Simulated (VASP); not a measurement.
LaH3:

```xyz
4
Lattice="3.9407 0.0000 0.0000 1.9703 3.4127 0.0000 1.9703 1.1376 3.2175" Properties=species:S:1:pos:R:3 pbc="T T T"
La    0.0000    0.0000    0.0000
H     3.9407    2.2752    1.6088
H     5.9110    3.4127    2.4132
H     1.9703    1.1376    0.8044
```

| Property | Result |
| --- | --- |
| Program | VASP 6.6.1 |
| Task | relaxation of cell and atoms |
| Functional | PBEsol |
| Potentials or basis | VASP PAW PBE potentials, release 64 (La, H) |
| Cutoff | 500 eV |
| k mesh | 7 × 7 × 7 |
| Occupations | fermi-dirac, width 0.1 eV |
| Spin | no spin polarisation |

At the start: pressure -3.3 GPa; volume 10.82 Å³/atom.

Problem. Where does the relaxation end?

Solution. Over 3 steps the energy falls by 4.6 meV/atom and the volume is 10.38 Å³/atom (-4.0 %); space group Fm-3m (No. 225, to 0.1 Å) before and after.

Step by step:
| step | energy change (eV) | largest force (eV/Å) | pressure (GPa) | volume (Å³) |
| --- | --- | --- | --- | --- |
| 1 | 0.0000 | 0.0000 | -3.28 | 43.27 |
| 2 | -0.0176 | 0.0000 | -0.75 | 41.90 |
| 3 | -0.0185 | 0.0000 | -0.03 | 41.54 |

Final structure:
```xyz
4
Lattice="3.8874 0.0000 0.0000 1.9437 3.3666 0.0000 1.9437 1.1222 3.1740" Properties=species:S:1:pos:R:3 pbc="T T T"
La    0.0000    0.0000    0.0000
H     3.8874    2.2444    1.5870
H     5.8311    3.3666    2.3805
H     1.9437    1.1222    0.7935
```

Caveat: the PAW data sets were made with another functional, which shifts forces and pressure a little.

Run time: the PBEsol cell relaxation behind this (4 atoms in its input) took 1.8 min (wall time) on one MPI rank of Intel Xeon 8481C. The command was `mpirun -np 1 vasp_std > vasp.out`. The host was shared, so the time is rough.
